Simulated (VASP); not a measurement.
Write the native input for VASP 6.6.1 that does the following.

```
Task                   : relaxation of cell and atoms
Functional             : PBE
Potentials or basis    : VASP PAW PBE potentials, release 64 (Zr_sv, Al, N)
Cutoff                 : 600 eV
k mesh                 : 6 × 6 × 1
Occupations            : gaussian, width 0.1 eV
Spin                   : no spin polarisation
Dipole correction      : no
Further INCAR settings : ALGO = Normal; EDIFF = 1e-06; IBRION = 2; EDIFFG = -0.04; NSW = 90; ISIF = 3
```

The structure of ZrAl5N6 lies in POSCAR:

```
ZrAl5N6
1.0
    3.2716606100      0.0000000000      0.0000000000
   -1.6358303000      2.8333412000      0.0000000000
    0.0000000000      0.0000000000     16.9067375900
Zr Al N
1 5 6
Direct
    0.6666666700      0.3333333300      0.5000000000
    0.3333333300      0.6666666700      0.6666666700
    0.3333333300      0.6666666700      0.0000000000
    0.3333333300      0.6666666700      0.3333333300
    0.6666666700      0.3333333300      0.8333333300
    0.6666666700      0.3333333300      0.1666666700
    0.0000000000      0.0000000000      0.5833333300
    0.0000000000      0.0000000000      0.9166666700
    0.0000000000      0.0000000000      0.2500000000
    0.0000000000      0.0000000000      0.7500000000
    0.0000000000      0.0000000000      0.0833333300
    0.0000000000      0.0000000000      0.4166666700
```

The input as run:

INCAR

```
PREC = Accurate
ENCUT = 600
EDIFF = 1E-6
ISMEAR = 0
SIGMA = 0.1
LREAL = False
LASPH = True
NELM = 80
ALGO = Normal
ISIF = 3
LWAVE = False
LCHARG = False
GGA = PE
IBRION = 2
NSW = 90
EDIFFG = -0.04
```

KPOINTS

```
Automatic mesh
0
Gamma
  6 6 1
```

Potentials or basis: VASP PAW PBE potentials, release 64 (Zr_sv, Al, N).

The run is started by

```bash
$ cat potpaw_PBE.64/Zr_sv/POTCAR potpaw_PBE.64/Al/POTCAR potpaw_PBE.64/N/POTCAR > POTCAR
$ mpirun -np 1 vasp_std > vasp.out
```

Results of the run:

```json
{
  "Relaxed volume": "9.53 Å³/atom",
  "Relaxed cell": "a = 2.914 Å, b = 2.914 Å, c = 15.550 Å, α = 90.00°, β = 90.00°, γ = 120.00°",
  "Space group after relaxing (to 0.1 Å)": "P-6m2 (No. 187)",
  "Energy gained by relaxing": "520.4 meV/atom",
  "Ionic steps": "13",
  "Pressure after relaxing": "0.0 GPa",
  "Largest force after relaxing": "0.007 eV/Å",
  "Band gap on the k mesh": "zero (an odd number of electrons rules out a gap without spin polarisation)"
}
```

Caveat: the k points lie up to 0.41 Å⁻¹ apart in the final cell, too coarse for converged energies and pressures of a metal; the volume moved by over 15 % at a fixed basis, so the end points are rough; an odd number of electrons without spin polarisation forces a metal; a magnetic or distorted state may lie lower.

It took 12 min on 1 thread of Intel(R) Xeon(R) Platinum 8259CL CPU @ 2.50GHz (Skylake/Cascade Lake), on a shared host, peak memory 0.36 GiB.
